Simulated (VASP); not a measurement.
# Ti in VASP: notebook, part 2 of 2

VASP 6.6.1. The steps go on from the part before.

## (5) Single point, PBEsol-based screened hybrid with 25 % exact exchange

This run uses another cell than the first one, of 17.68 Å³/atom.

POSCAR

```
Ti
1.0
   -1.6410000000      1.6410000000      1.6410000000
    1.6410000000     -1.6410000000      1.6410000000
    1.6410000000      1.6410000000     -1.6410000000
Ti
1
Direct
    0.0000000000      0.0000000000      0.0000000000
```

INCAR.step1

```
PREC = Accurate
ENCUT = 520
EDIFF = 1E-5
ISMEAR = -1
SIGMA = 0.05
LREAL = False
LASPH = True
NELM = 80
ALGO = Normal
ISIF = 2
LWAVE = True
GGA = PE
NBANDS = 12
```

INCAR.step2

```
PREC = Accurate
ENCUT = 520
EDIFF = 1E-6
ISMEAR = -1
SIGMA = 0.05
LREAL = False
LASPH = True
NELM = 80
ALGO = Normal
ISIF = 2
LWAVE = False
LCHARG = True
GGA = PS
LHFCALC = True
AEXX = 0.25
HFSCREEN = 0.207
PRECFOCK = Normal
LELF = True
LVHAR = True
ISTART = 1
NBANDS = 12
```

KPOINTS

```
Automatic mesh
0
Gamma
  6 6 6
```

Potentials or basis: VASP PAW PBE potentials, release 64 (Ti_sv).

Command:

```bash
cat potpaw_PBE.64/Ti_sv/POTCAR > POTCAR
cp INCAR.step1 INCAR
mpirun -np 1 vasp_std > vasp.out
cp INCAR.step2 INCAR
mpirun -np 1 vasp_std > vasp.out
```

OUTCAR:

```text
PREC = Accurate
   ENCUT = 520
   EDIFF = 1E-6
   ISMEAR = -1
   LREAL = False
   LASPH = True
   NELM = 80
   ISIF = 2
   GGA = PS
   LHFCALC = True
   AEXX = 0.25
   HFSCREEN = 0.207
   PRECFOCK = Normal
   ISTART = 1

 ion  position               nearest neighbor table
   1  0.000  0.000  0.000-

  LATTYP: Found a body centered cubic cell.
 ALAT       =     3.2820000000

  Lattice vectors:

 A1 = (  -1.6410000000,   1.6410000000,   1.6410000000)
 A2 = (   1.6410000000,  -1.6410000000,   1.6410000000)
 A3 = (   1.6410000000,   1.6410000000,  -1.6410000000)

Analysis of symmetry for initial positions (statically):
=====================================================================
 Subroutine PRICEL returns:
 Original cell was already a primitive cell.

 Routine SETGRP: Setting up the symmetry group for a
[... 166 lines left out ...]

 val. band max:        7.8174172898   @ k =   0.3333   0.1667   0.0000
 cond. band min:       8.0145802443   @ k =   0.3333   0.0000   0.0000
 fundamental gap:      0.1971629545
 Fermi energy:         7.8288647435

 k-point     1 :       0.0000    0.0000    0.0000
  band No.  band energies     occupation
      1     -53.6381      2.00000
      2     -27.8977      2.00000
      3     -27.8977      2.00000
      4     -27.8977      2.00000
      5       0.6668      2.00000
      6       9.4087      0.00000
      7       9.4087      0.00000
      8       9.4087      0.00000
      9      11.1829      0.00000
     10      11.1829      0.00000
     11      26.0547      0.00000
     12      26.0547      0.00000
[... 211 lines left out ...]
 k-point    16 :       0.5000    0.5000    0.5000
  band No.  band energies     occupation
      1     -53.4173      2.00000
      2     -28.3492      2.00000
      3     -28.3492      2.00000
      4     -28.3492      2.00000
      5       5.1622      2.00000
      6       5.1622      2.00000
      7      12.4811      0.00000
      8      12.4811      0.00000
      9      12.4811      0.00000
     10      16.6023      0.00000
     11      16.6023      0.00000
     12      16.6023      0.00000

------------------------ aborting loop because EDIFF is reached ----------------------------------------

  FORCE on cell =-STRESS in cart. coord.  units (eV):
  Direction    XX          YY          ZZ          XY          YZ          ZX
  --------------------------------------------------------------------------------------
  -------------------------------------------------------------------------------------
  Total       -0.6588916     -0.6588916     -0.6588916     -0.0000000     -0.0000000      0.0000000
  in kB      -59.7226179    -59.7226179    -59.7226179     -0.0000000     -0.0000000      0.0000000
  external PRESSURE =     -59.7226179 kB  Pullay stress =       0.0000000 kB

 VOLUME and BASIS-vectors are now :
 -----------------------------------------------------------------------------
  energy-cutoff  :      520.00
  volume of cell :       17.68
      direct lattice vectors                 reciprocal lattice vectors
    -1.641000000  1.641000000  1.641000000     0.000000000  0.304692261  0.304692261
     1.641000000 -1.641000000  1.641000000     0.304692261  0.000000000  0.304692261
     1.641000000  1.641000000 -1.641000000     0.304692261  0.304692261  0.000000000

 POSITION                                       TOTAL-FORCE (eV/Angst)
 -----------------------------------------------------------------------------------
      0.00000      0.00000      0.00000         0.000000     -0.000000      0.000000
 -----------------------------------------------------------------------------------
    total drift:                               -0.000000     -0.000001     -0.000001

  FREE ENERGIE OF THE ION-ELECTRON SYSTEM (eV)
  ---------------------------------------------------
  free  energy   TOTEN  =        -9.5851502845 eV

  energy  without entropy=       -9.5679519245  energy(sigma->0) =       -9.57655110
```

OUTCAR.step1:

```text
PREC = Accurate
   ENCUT = 520
   EDIFF = 1E-5
   ISMEAR = -1
   LREAL = False
[... 445 lines left out ...]

 POSITION                                       TOTAL-FORCE (eV/Angst)
 -----------------------------------------------------------------------------------
      0.00000      0.00000      0.00000         0.000000      0.000000     -0.000000
 -----------------------------------------------------------------------------------
    total drift:                               -0.000000      0.000000      0.000000

  FREE ENERGIE OF THE ION-ELECTRON SYSTEM (eV)
  ---------------------------------------------------
  free  energy   TOTEN  =        -7.7120647645 eV

  energy  without entropy=       -7.6886941882  energy(sigma->0) =       -7.70037948
```

It took 17 min on 1 thread of Oxide Virtual Turin-like, shared host; peak memory 0.2 GiB.

What came out:

```yaml
Free_energy: -9.5852 eV
Pressure: -6.0 GPa
Band_gap_on_the_k_mesh: zero (bands 6 and 7 overlap by 2.45 eV)
```

Caveat: the k points lie up to 0.45 Å⁻¹ apart, too coarse for converged energies and pressures of a metal; the PAW data sets were made with another functional, which shifts forces and pressure a little.

## (6) Overview

| level | cell | k mesh | cutoff (eV) | grid for exact exchange (PRECFOCK) | share of exact exchange | screening parameter | gap on the mesh (eV) | pressure (GPa) |
| --- | --- | --- | --- | --- | --- | --- | --- | --- |
| PBE | a = 2.898 Å, angles 109.5°, 1 atom | 11 × 11 × 11 | 500 | - | - | - | none | -7.8 |
| PBE | a = 2.844, b = 2.912, c = 2.824 Å, angles 110.1, 108.6, 111.1°, 1 atom | 11 × 11 × 11 | 500 | - | - | - | none | -2.7 |
| r2SCANh | a = 2.842 Å, angles 109.5°, 1 atom | 6 × 6 × 6 | 520 | Normal | 0.1 | - | none | -1.7 |
| PBEsol-based screened hybrid with 25 % exact exchange | a = 2.842 Å, angles 109.5°, 1 atom | 6 × 6 × 6 | 520 | Normal | 0.25 | 0.207 1/Å | none | -6.0 |

Alike in all rows: task single point; potentials or basis VASP PAW PBE potentials, release 64 (Ti_sv); no spin polarisation; smearing fermi-dirac 0.05 eV.

Caveats: some runs use coarse meshes; the PAW data sets were made with another functional, which shifts forces and pressure a little (at least some runs); the cell stands under tension (at least some runs).

Total energies depend on the potentials used, so only differences within one code and one set of settings carry meaning.

The gap in the log of VASP goes by the Fermi energy; the results here count the filled bands.